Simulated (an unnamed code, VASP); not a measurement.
**Two plane-wave programs on HgPt**

The input INCAR:

```
SYSTEM = HgPt
  PREC = Accurate
  ENCUT = 520
  EDIFF = 1E-8
  ISMEAR = -1
  SIGMA = 0.05
  LREAL = .FALSE.
  LASPH = .TRUE.
  NELM = 80
  ALGO = Normal
  ISIF = 2
  LWAVE = .FALSE.
  LCHARG = .FALSE.
  LEFG = .TRUE.
  NBANDS = 18
```

The input KPOINTS:

```
Automatic mesh
0
G
  10 10 8
  0 0 0
```

Contents of POSCAR:

```
HgPt
1.0
    2.9710000000      0.0000000000      0.0000000000
    0.0000000000      2.9710000000      0.0000000000
    0.0000000000      0.0000000000      3.8250000000
Hg Pt
1 1
Direct
    0.0250000000      0.0250000000      0.0250000000
    0.4750000000      0.4750000000      0.4750000000
```

Input for the unnamed code:

```yaml
crystal:
  lattice:
    - [2.971, 0.0, 0.0]
    - [0.0, 2.971, 0.0]
    - [0.0, 0.0, 3.825]
  atoms:
    - { symbol: Hg, position: [0.025, 0.025, 0.025] }
    - { symbol: Pt, position: [0.475, 0.475, 0.475] }
kpoints:
  mp_grid: { grid: [10, 10, 8] }
scf:
  occupations: { method: fermi_dirac, width: 0.05 }
hamiltonian:
  xc: lda
  pseudopotentials: { kind: paw }
output:
  forces: true
  stress: true
  eigenvalues: true
  efg: { contact_densities: true }
  populations: true
  write_density: true
  write_potential: true
  elf: true
  volumetric_format: npy
```

Change from the starting cell: shortest bond scaled by 1.1, PAW files.

Alike in both runs: task electric field gradients; functional LDA; k mesh 10 × 10 × 8; occupations fermi-dirac, width 0.05 eV; no spin polarisation.

```csv
,VASP,unnamed code
version,VASP 6.6.1,unnamed code
potentials or method,"VASP PAW LDA potentials, release 64 (Hg, Pt)","PAW with the unnamed code's default frozen-core files, scalar-relativistic"
plane-wave cutoff (eV),520,420
valence electrons in the cell,22,38
```

The unnamed code gave:

| Item | Value |
| --- | --- |
| pressure (GPa) | 5.0 |
| traceless stress, the component that is largest in VASP (GPa) | 4.36 |
| rms of the force components (eV/Å) | 1.335 |
| size of Vzz on the site where it differs most (V/Å²) | 93.4 |

Q: What did VASP give for the same quantities?

A: Pressure (GPa): 7.3; traceless stress, the component that is largest in VASP (GPa): 4.60; rms of the force components (eV/Å): 1.420; size of Vzz on the site where it differs most (V/Å²): 98.9.

LDA's correlation is that of Perdew and Zunger in VASP and of Perdew and Wang (1992) in the unnamed code. Atom by atom the forces differ by 0.085 eV/Å (rms over components). VASP's potentials hold 22 valence electrons a cell and the unnamed code's 38, so a difference there can come from the potentials and not from the codes.

Neither program's run includes spin-orbit coupling.

Cost of the runs:

- unnamed code: 20 s of wall time on 1 thread of an Arm Neoverse V1, started by `dft run input.yaml --threads 1 --pin off --max-ram 2048MiB --backend cpu --events-out ev --progress --plain --runs-dir out`.

Each time is that of a single run on a shared host, so it is rough. A time includes anything else that the run computed. The unnamed code was a development build.
